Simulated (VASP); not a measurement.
ZrO2:

```
CELL_PARAMETERS angstrom
0.00000 2.54500 2.54500
2.54500 0.00000 2.54500
2.54500 2.54500 0.00000
ATOMIC_POSITIONS crystal
Zr 0.00000 0.00000 0.00000
O 0.25000 0.25000 0.25000
O 0.75000 0.75000 0.75000
```

| Item | Value |
| --- | --- |
| Program | VASP 6.6.1 |
| Task | relaxation of cell and atoms |
| Functional | PBE |
| Potentials or basis | VASP PAW PBE potentials, release 64 (Zr_sv, O) |
| Cutoff | 600 eV |
| k mesh | 8 × 8 × 8 |
| Occupations | gaussian, width 0.02 eV |
| Spin | no spin polarisation |

At the start: pressure 3.8 GPa; volume 10.99 Å³/atom.

**Question.** Where does the relaxation end?

**Answer.** Over 3 steps the energy falls by 2.0 meV/atom and the volume is 11.16 Å³/atom (+1.6 %); space group Fm-3m (No. 225, to 0.1 Å) before and after.

Step by step:
```
step  energy change (eV)  largest force (eV/Å)  pressure (GPa)  volume (Å³)
   1              0.0000                0.0000            3.80        32.97
   2              0.0055                0.0000           -4.91        34.23
   3             -0.0060                0.0000           -0.01        33.49
```

Final structure:
```
Zr O
1.0
     0.00000    2.55832    2.55832
     2.55832    0.00000    2.55832
     2.55832    2.55832    0.00000
Zr O
1 2
Direct
  0.00000 0.00000 0.00000
  0.25000 0.25000 0.25000
  0.75000 0.75000 0.75000
```

The PBE cell relaxation behind this (3 atoms in its input) took 55 s of wall time on one MPI rank of AMD EPYC 7R13 (Zen 3). Command: `mpirun -np 1 vasp_std > vasp.out`. The host was shared with other jobs.
